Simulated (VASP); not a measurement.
# C (P4/mmm) in VASP: notebook

The runs below take C through single point, relaxation of cell and atoms, with PBE.

Everything below comes from runs of VASP 6.6.1. Logs are shortened: lines on timing, memory, paths and dates and some standing lists are left out, and cuts for length are marked.

**1. The cell of the first run**

It takes space group P4/mmm (No. 123, tetragonal). The conventional cell has a = 1.700 Å, b = 1.700 Å, c = 1.975 Å, α = 90.00°, β = 90.00°, γ = 90.00°. C (site symmetry 4/mmm) has 6 C at 1.70 to 1.98 Å within 2.3 Å.

The cell was generated, and may not be a known phase.

**2. Single point, PBE**

Contents of INCAR:

```
  PREC = Accurate
  ENCUT = 600
  EDIFF = 1E-6
  ISMEAR = 0
  SIGMA = 0.1
  LREAL = False
  LASPH = True
  NELM = 120
  ALGO = Normal
  ISIF = 2
  LWAVE = False
  LCHARG = False
  GGA = PE
  NBANDS = 8
  GGA_COMPAT = False
```

Contents of KPOINTS:

```
Automatic mesh
0
Gamma
  10 10 8
```

Contents of POSCAR:

```
C
1.0
    1.7001572856      0.0000000000      0.0000000000
    0.0000000000      1.7001572856      0.0000000000
    0.0000000000      0.0000000000      1.9754834716
C
1
Direct
    0.0000000000      0.0000000000      0.0000000000
```

Potentials or basis: VASP PAW PBE potentials, release 64 (C).

Launch:

```console
cat potpaw_PBE.64/C/POTCAR > POTCAR
mpirun -np 1 vasp_std > vasp.out
```

OUTCAR:

```text
PREC = Accurate
   ENCUT = 600
   EDIFF = 1E-6
   ISMEAR = 0
   LREAL = False
   LASPH = True
   NELM = 120
   ISIF = 2
   GGA = PE

 ion  position               nearest neighbor table
   1  0.000  0.000  0.000-

  LATTYP: Found a simple tetragonal cell.
 ALAT       =     1.7001572856
 C/A-ratio  =     1.1619415970

  Lattice vectors:

 A1 = (   1.7001572856,   0.0000000000,   0.0000000000)
 A2 = (   0.0000000000,   1.7001572856,   0.0000000000)
 A3 = (   0.0000000000,   0.0000000000,   1.9754834716)

Analysis of symmetry for initial positions (statically):
=====================================================================
 Subroutine PRICEL returns:
 Original cell was already a primitive cell.

 Routine SETGRP: Setting up the symmetry group for a
 simple tetragonal supercell.

 Subroutine GETGRP returns: Found 16 space group operations
 (whereof 16 operations were pure point group operations)
 out of a pool of 16 trial point group operations.

The static configuration has the point symmetry D_4h.

Analysis of symmetry for dynamics (positions and initial velocities):
=====================================================================
 Subroutine PRICEL returns:
 Original cell was already a primitive cell.

 Routine SETGRP: Setting up the symmetry group for a
 simple tetragonal supercell.

 Subroutine GETGRP returns: Found 16 space group operations
 (whereof 16 operations were pure point group operations)
 out of a pool of 16 trial point group operations.

The dynamic configuration has the point symmetry D_4h.

 Subroutine INISYM returns: Found 16 space group operations
 (whereof 16 operations are pure point group operations),
 and found     1 'primitive' translations

----------------------------------------------------------------------------------------

                                     Primitive cell

  volume of cell :       5.7102

  direct lattice vectors                    reciprocal lattice vectors
     1.700157286  0.000000000  0.000000000     0.588180875  0.000000000  0.000000000
     0.000000000  1.700157286  0.000000000     0.000000000  0.588180875  0.000000000
     0.000000000  0.000000000  1.975483472     0.000000000  0.000000000  0.506205197

  length of vectors
     1.700157286  1.700157286  1.975483472     0.588180875  0.588180875  0.506205197

  position of ions in fractional coordinates (direct lattice)
     0.000000000  0.000000000  0.000000000

  ion indices of the primitive-cell ions
   primitive index   ion index
                 1           1

----------------------------------------------------------------------------------------

 KPOINTS: Automatic mesh

Automatic generation of k-mesh.
 Grid dimensions read from file:
 generate k-points for:   10   10    8

 Generating k-lattice:

  Cartesian coordinates                     Fractional coordinates (reciprocal lattice)
     0.058818088  0.000000000  0.000000000     0.100000000  0.000000000  0.000000000
     0.000000000  0.058818088  0.000000000     0.000000000  0.100000000  0.000000000
     0.000000000  0.000000000  0.063275650     0.000000000  0.000000000  0.125000000

  Length of vectors
     0.058818088  0.058818088  0.063275650

  Shift w.r.t. Gamma in fractional coordinates (k-lattice)
     0.000000000  0.000000000  0.000000000

 Subroutine IBZKPT returns following result:
 ===========================================

 Found    105 irreducible k-points:

 Following reciprocal coordinates:
            Coordinates               Weight
  0.000000  0.000000  0.000000      1.000000
  0.100000  0.000000  0.000000      4.000000
  0.200000  0.000000  0.000000      4.000000
  0.300000  0.000000  0.000000      4.000000
  0.400000  0.000000  0.000000      4.000000
  0.500000  0.000000  0.000000      2.000000
[... 16 lines left out ...]
  0.100000  0.000000  0.125000      8.000000
  0.200000  0.000000  0.125000      8.000000
 [... further k-points ...]
   k-points           NKPTS =    105   k-points in BZ     NKDIM =    105   number of bands    NBANDS=      8
   number of dos      NEDOS =    301   number of ions     NIONS =      1
   total plane-waves  NPLWV =   3136
   dimension x,y,z NGX =    14 NGY =   14 NGZ =   16
   dimension x,y,z NGXF=    28 NGYF=   28 NGZF=   32
   ions per type =               1
   NGX,Y,Z   is equivalent  to a cutoff of  13.69, 13.69, 13.46 a.u.
   NGXF,Y,Z  is equivalent  to a cutoff of  27.38, 27.38, 26.93 a.u.
 SYSTEM =  unknown system
   PREC   = accura    normal or accurate (medium, high low for compatibility)
   ISTART =      0    job   : 0-new  1-cont  2-samecut
   ICHARG =      2    charge: 1-file 2-atom 10-const
   ISPIN  =      1    spin polarized calculation?
   LNONCOLLINEAR =      F non collinear calculations
   LSORBIT =      F    spin-orbit coupling
   LASPH  =      T    aspherical Exc in radial PAW
   ENCUT  =  600.0 eV  44.10 Ry    6.64 a.u.   3.40  3.40  3.95*2*pi/ulx,y,z
   NELM   =    120;   NELMIN=  2; NELMDL= -5     # of ELM steps
   EDIFF  = 0.1E-05   stopping-criterion for ELM
   LREAL  =      F    real-space projection
   EDIFFG = 0.1E-04   stopping-criterion for IOM
   NSW    =      0    number of steps for IOM
   IBRION =     -1    ionic relax: 0-MD 1-quasi-New 2-CG
   NFREE  =      0    steps in history (QN), initial steepest desc. (CG)
   ISIF   =      2    stress and relaxation
   ISYM   =      2    0-nonsym 1-usesym 2-fastsym
   POTIM  = 0.5000    time-step for ionic-motion
   TEBEG  =    0.0;   TEEND  =   0.0 temperature during run
   PSTRESS=    0.0 pullay stress
   NELECT =       4.0000    total number of electrons
   NUPDOWN=      -1.0000    fix difference up-down
   EMIN   =  10.00;   EMAX   =-10.00  energy-range for DOS
   EFERMI =   0.00;   METHOD = LEGACY
   ISMEAR =     0;   SIGMA  =   0.10  broadening in eV -4-tet -1-fermi 0-gaus
   EFERMI_NEDOS =   21; number of points for ismear=-14 and -15
   IALGO  =     38    algorithm
   IMIX   =      4    mixing-type and parameters
     AMIX     =   0.40;   BMIX     =  1.00
     AMIX_MAG =   1.60;   BMIX_MAG =  1.00
  volume/ion in A,a.u.               =       5.71        38.53
  Fermi-wavevector in a.u.,A,eV,Ry     =   1.453933  2.747534 28.761630  2.113920
  Thomas-Fermi vector in A             =   2.571142
   LORBIT       =      0    0 simple, 1 ext, 2 COOP (PROOUT), +10 PAW based schemes
   GGA     = PE    functional components
   LHFCALC =     F    Hartree Fock is set to
   AEXX    =    0.0000 exact exchange contribution
   IVDW    =     0    specifies the selected vdW correction
   LEPSILON=     F    determine dielectric tensor
   LRPA    =     F    only Hartree local field effects (RPA)
 non-spin polarized calculation
 Gauss-broadening in eV      SIGMA  =   0.10
  energy-cutoff  :      600.00
  volume of cell :        5.71
 maximum number of plane-waves:       200
 NGX is ok and might be reduce to    14

 number of electron       4.0000000 magnetization

 Free energy of the ion-electron system (eV)
  ---------------------------------------------------
  ext. energy  EPLUGINS =         0.00000000
  ---------------------------------------------------
  free energy    TOTEN  =        -6.52377787 eV

  energy without entropy =       -6.52254138  energy(sigma->0) =       -6.52315962

 E-fermi :   9.9612     XC(G=0): -13.6751

 val. band max:        9.8532986218   @ k =   0.5000   0.1000   0.3750
 cond. band min:       9.9892126797   @ k =   0.4000   0.2000   0.3750
 fundamental gap:      0.1359140579
 Fermi energy:         9.9612216373

 k-point     1 :       0.0000    0.0000    0.0000
  band No.  band energies     occupation
      1     -11.4010      2.00000
      2      14.3944      0.00000
      3      22.4036      0.00000
      4      22.4036      0.00000
      5      29.4895      0.00000
      6      39.3535      0.00000
      7      44.7632      0.00000
      8      61.9565      0.00000

 k-point     2 :       0.1000    0.0000    0.0000
  band No.  band energies     occupation
      1     -10.9789      2.00000
      2      14.7410      0.00000
      3      19.5378      0.00000
      4      22.6926      0.00000
      5      30.1943      0.00000
      6      41.6717      0.00000
      7      45.0282      0.00000
      8      59.2053      0.00000

 k-point     3 :       0.2000    0.0000    0.0000
  band No.  band energies     occupation
      1      -9.7151      2.00000
      2      14.1445      0.00000
      3      15.7248      0.00000
      4      23.4990      0.00000
      5      31.5859      0.00000
      6      43.4645      0.00000
      7      47.7376      0.00000
      8      53.4245      0.00000

 k-point     4 :       0.3000    0.0000    0.0000
  band No.  band energies     occupation
      1      -7.6205      2.00000
      2       8.5864      2.00000
      3      17.1415      0.00000
      4      24.6187      0.00000
      5      33.5040      0.00000
      6      42.9090      0.00000
      7      47.7771      0.00000
      8      50.8688      0.00000

 k-point     5 :       0.4000    0.0000    0.0000
  band No.  band energies     occupation
      1      -4.7175      2.00000
      2       3.4912      2.00000
      3      18.5316      0.00000
      4      25.6586      0.00000
      5      35.7367      0.00000
      6      41.5803      0.00000
      7      43.6858      0.00000
      8      52.6246      0.00000

 k-point     6 :       0.5000    0.0000    0.0000
  band No.  band energies     occupation
      1      -1.4454      2.00000
      2      -0.5256      2.00000
      3      19.1486      0.00000
      4      26.0971      0.00000
      5      37.1698      0.00000
      6      40.4814      0.00000
      7      42.1501      0.00000
      8      54.0445      0.00000

 k-point     7 :       0.1000    0.1000    0.0000
  band No.  band energies     occupation
      1     -10.5573      2.00000
      2      15.0853      0.00000
      3      19.0010      0.00000
      4      20.8021      0.00000
      5      31.0179      0.00000
      6      44.0006      0.00000
      7      44.8900      0.00000
      8      57.9604      0.00000
[... 133 lines left out ...]
 k-point    20 :       0.5000    0.4000    0.0000
  band No.  band energies     occupation
      1       4.2127      2.00000
      2       4.3192      2.00000
      3      12.8930      0.00000
      4      22.1987      0.00000
      5      22.5199      0.00000
      6      46.6852      0.00000
      7      47.3956      0.00000
      8      49.5224      0.00000

 k-point    21 :       0.5000    0.5000    0.0000
  band No.  band energies     occupation
      1       5.4160      2.00000
      2       5.4160      2.00000
      3      11.1258      0.00000
      4      20.1745      0.00000
      5      22.9795      0.00000
      6      47.9908      0.00000
      7      47.9908      0.00000
      8      51.5490      0.00000

 k-point    22 :       0.0000    0.0000    0.1250
  band No.  band energies     occupation
      1     -10.9129      2.00000
      2      11.4806      0.00000
      3      22.6280      0.00000
      4      22.6280      0.00000
      5      32.9344      0.00000
      6      39.8499      0.00000
      7      44.8571      0.00000
      8      61.9376      0.00000

 k-point    23 :       0.1000    0.0000    0.1250
  band No.  band energies     occupation
      1     -10.4921      2.00000
      2      11.8117      0.00000
      3      19.9735      0.00000
      4      22.9139      0.00000
      5      33.3865      0.00000
      6      42.1097      0.00000
      7      44.8961      0.00000
      8      58.0135      0.00000

 k-point    24 :       0.2000    0.0000    0.1250
  band No.  band energies     occupation
      1      -9.2339      2.00000
      2      12.4017      0.00000
      3      15.2057      0.00000
      4      23.7109      0.00000
      5      34.1365      0.00000
      6      43.1000      0.00000
      7      47.0467      0.00000
      8      53.9419      0.00000

 [... further k-points ...]

------------------------ aborting loop because EDIFF is reached ----------------------------------------

  FORCE on cell =-STRESS in cart. coord.  units (eV):
  Direction    XX          YY          ZZ          XY          YZ          ZX
  --------------------------------------------------------------------------------------
  -------------------------------------------------------------------------------------
  Total        0.0017235      0.0017235     -0.0127452      0.0000000      0.0000000      0.0000000
  in kB        0.4835736      0.4835736     -3.5760794      0.0000000      0.0000000      0.0000000
  external PRESSURE =      -0.8696440 kB  Pullay stress =       0.0000000 kB

 VOLUME and BASIS-vectors are now :
 -----------------------------------------------------------------------------
  energy-cutoff  :      600.00
  volume of cell :        5.71
      direct lattice vectors                 reciprocal lattice vectors
     1.700157286  0.000000000  0.000000000     0.588180875  0.000000000  0.000000000
     0.000000000  1.700157286  0.000000000     0.000000000  0.588180875  0.000000000
     0.000000000  0.000000000  1.975483472     0.000000000  0.000000000  0.506205197

 POSITION                                       TOTAL-FORCE (eV/Angst)
 -----------------------------------------------------------------------------------
      0.00000      0.00000      0.00000         0.000000      0.000000      0.000000
 -----------------------------------------------------------------------------------
    total drift:                               -0.000000     -0.000000      0.000000

  FREE ENERGIE OF THE ION-ELECTRON SYSTEM (eV)
  ---------------------------------------------------
  free  energy   TOTEN  =        -6.5237778683 eV

  energy  without entropy=       -6.5225413800  energy(sigma->0) =       -6.52315962
```

Wall time 3.8 s (1 thread of Intel Xeon (Emerald Rapids), shared host); peak memory 0.1 GiB.

What came out:

```yaml
Free_energy: -6.5238 eV
Pressure: -0.1 GPa
Band_gap_on_the_k_mesh: zero (bands 2 and 3 overlap by 8.98 eV)
```

Levels at points of the mesh, in eV from the Fermi level:
| k point | band 1 | band 2 | band 3 | band 4 | band 5 | band 6 |
| --- | --- | --- | --- | --- | --- | --- |
| (0.00, 0.00, 0.00) | -21.36 | 4.43 | 12.44 | 12.44 | 19.53 | 29.39 |
| (0.50, 0.00, 0.00) | -11.41 | -10.49 | 9.19 | 16.14 | 27.21 | 30.52 |
| (0.50, 0.50, 0.00) | -4.55 | -4.55 | 1.16 | 10.21 | 13.02 | 38.03 |
| (0.00, 0.00, 0.50) | -15.01 | -11.57 | 14.15 | 14.15 | 31.05 | 34.38 |
| (0.50, 0.00, 0.50) | -7.59 | -3.94 | -3.86 | 8.37 | 17.40 | 42.33 |
| (0.50, 0.50, 0.50) | -1.62 | -1.62 | 2.36 | 8.95 | 16.65 | 19.01 |

Caveat: the k points lie up to 0.40 Å⁻¹ apart, too coarse for converged energies and pressures of a metal.

**3. Single point, PBE**

This run uses another cell than the first one, of 5.81 Å³/atom.

Contents of INCAR:

```
SYSTEM = C
PREC = Accurate ; ENCUT = 600
EDIFF = 1E-6 ; ISMEAR = 0
SIGMA = 0.1 ; LREAL = .False.
LASPH = .True. ; NELM = 120
ALGO = Normal ; ISIF = 2
LWAVE = .False. ; LCHARG = .False.
GGA = PE ; NBANDS = 8
GGA_COMPAT = .False.
```

Contents of KPOINTS:

```
Automatic mesh
0
Gamma
  32 32 28
  0 0 0
```

Contents of POSCAR:

```
C
1.0
    1.6844017077      0.0000000000      0.0000000000
    0.0000000000      1.6844017077      0.0000000000
    0.0000000000      0.0000000000      2.0493214395
C
1
Direct
    0.0000000000      0.0000000000      0.0000000000
```

Potentials or basis: VASP PAW PBE potentials, release 64 (C).

Launch:

```console
cat potpaw_PBE.64/C/POTCAR > POTCAR
mpirun -np 1 vasp_std > vasp.out
```

OUTCAR:

```text
SYSTEM = C
   PREC = Accurate
   ENCUT = 600
   EDIFF = 1E-6
   ISMEAR = 0
   LREAL = .False.
   LASPH = .True.
   NELM = 120
   ISIF = 2
   GGA = PE

 ion  position               nearest neighbor table
   1  0.000  0.000  0.000-

  LATTYP: Found a simple tetragonal cell.
 ALAT       =     1.6844017077
 C/A-ratio  =     1.2166464984

  Lattice vectors:

 A1 = (   1.6844017077,   0.0000000000,   0.0000000000)
 A2 = (   0.0000000000,   1.6844017077,   0.0000000000)
 A3 = (   0.0000000000,   0.0000000000,   2.0493214395)

Analysis of symmetry for initial positions (statically):
=====================================================================
 Subroutine PRICEL returns:
 Original cell was already a primitive cell.

 Routine SETGRP: Setting up the symmetry group for a
 simple tetragonal supercell.

 Subroutine GETGRP returns: Found 16 space group operations
 (whereof 16 operations were pure point group operations)
 out of a pool of 16 trial point group operations.

The static configuration has the point symmetry D_4h.

[... 158 lines left out ...]

 E-fermi :  10.0887     XC(G=0): -13.5583

 val. band max:       10.0798202732   @ k =   0.4063   0.0938   0.3214
 cond. band min:      10.0917979914   @ k =   0.2188   0.2188   0.2143
 fundamental gap:      0.0119777182
 Fermi energy:        10.0887496813

 k-point     1 :       0.0000    0.0000    0.0000
  band No.  band energies     occupation
      1     -11.5153      2.00000
      2      12.6538      0.00000
      3      22.7366      0.00000
      4      22.7366      0.00000
      5      27.1174      0.00000
      6      39.9366      0.00000
      7      45.6296      0.00000
      8      60.3178      0.00000
[... 243 lines left out ...]
 k-point    24 :       0.2188    0.0313    0.0000
  band No.  band energies     occupation
      1      -9.4311      2.00000
      2      13.3036      0.00000
      3      14.3723      0.00000
      4      23.7681      0.00000
      5      29.7338      0.00000
      6      44.0711      0.00000
      7      48.7674      0.00000
      8      50.3759      0.00000

 [... further k-points ...]

------------------------ aborting loop because EDIFF is reached ----------------------------------------

  FORCE on cell =-STRESS in cart. coord.  units (eV):
  Direction    XX          YY          ZZ          XY          YZ          ZX
  --------------------------------------------------------------------------------------
  -------------------------------------------------------------------------------------
  Total       -0.0024779     -0.0024779     -0.0102295      0.0000000      0.0000000      0.0000000
  in kB       -0.6828005     -0.6828005     -2.8187930      0.0000000      0.0000000      0.0000000
  external PRESSURE =      -1.3947980 kB  Pullay stress =       0.0000000 kB

 VOLUME and BASIS-vectors are now :
 -----------------------------------------------------------------------------
  energy-cutoff  :      600.00
  volume of cell :        5.81
      direct lattice vectors                 reciprocal lattice vectors
     1.684401708  0.000000000  0.000000000     0.593682609  0.000000000  0.000000000
     0.000000000  1.684401708  0.000000000     0.000000000  0.593682609  0.000000000
     0.000000000  0.000000000  2.049321439     0.000000000  0.000000000  0.487966397

 POSITION                                       TOTAL-FORCE (eV/Angst)
 -----------------------------------------------------------------------------------
      0.00000      0.00000      0.00000         0.000000      0.000000      0.000000
 -----------------------------------------------------------------------------------
    total drift:                                0.000000     -0.000000      0.000000

  FREE ENERGIE OF THE ION-ELECTRON SYSTEM (eV)
  ---------------------------------------------------
  free  energy   TOTEN  =        -6.5077382989 eV

  energy  without entropy=       -6.5066575359  energy(sigma->0) =       -6.50719792
```

stdout:

```text
POSCAR found type information on POSCAR C
 POSCAR found :  1 types and       1 ions
 scaLAPACK will be used
 LDA part: xc-table for (Slater+PW92), standard interpolation
 POSCAR, INCAR and KPOINTS ok, starting setup
 FFT: planning ... GRIDC
 FFT: planning ... GRID_SOFT
 FFT: planning ... GRID
 WAVECAR not read
 entering main loop
```

Run time: 75 s. Hardware: 1 thread of Intel Xeon 8481C, shared host; peak memory 0.21 GiB.

Results:

```
Free energy            : -6.5077 eV
Pressure               : -0.1 GPa
Band gap on the k mesh : zero (bands 2 and 3 overlap by 8.64 eV)
```

Stress tensor (GPa, compression positive):
```
-0.07  0.00  0.00
 0.00 -0.07  0.00
 0.00  0.00 -0.28
```

(Continued in part 2 of 2.)

The gap in the log of VASP goes by the Fermi energy; the results here count the filled bands.